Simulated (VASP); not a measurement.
MnS:

```
Mn S
1.0
     0.00000    2.55133    2.55133
     2.55133    0.00000    2.55133
     2.55133    2.55133    0.00000
Mn S
1 1
Direct
  0.00000 0.00000 0.00000
  0.50000 0.50000 0.50000
```

Program: VASP 6.6.1. Alike in all runs: task single point; spin collinear, ferromagnetic start; cell as given; k mesh 9 × 9 × 9; cutoff (eV) 520; smearing fermi-dirac 0.05 eV.

Problem. Order these runs on this cell by their pressure, lowest first.
A. level LDA; potentials or basis VASP PAW LDA potentials, release 64 (Mn_pv, S)
B. level r2SCAN; potentials or basis VASP PAW PBE potentials, release 64 (Mn_pv, S)
C. level PBE exchange alone; potentials or basis VASP PAW PBE potentials, release 64 (Mn_pv, S)

Solution. A (-11.3 GPa), B (5.1 GPa), C (18.5 GPa).

Caveats: a cell with one magnetic atom can't hold antiferromagnetic order, which such compounds often take; the cell stands under pressure (at least some runs); the PAW data sets were made with another functional, which shifts forces and pressure a little (at least some runs); the cell stands under tension (at least some runs).

Timing: 3 timed runs behind this (inputs of 2 atoms) took 54 s to 4.1 min of wall time each, on one MPI rank of virtual AMD Turin. Among them: LDA single point, 54 s; r2SCAN single point, 4.1 min. The times give a sense of scale, and aren't a controlled comparison. The hosts were shared, so the times are rough.
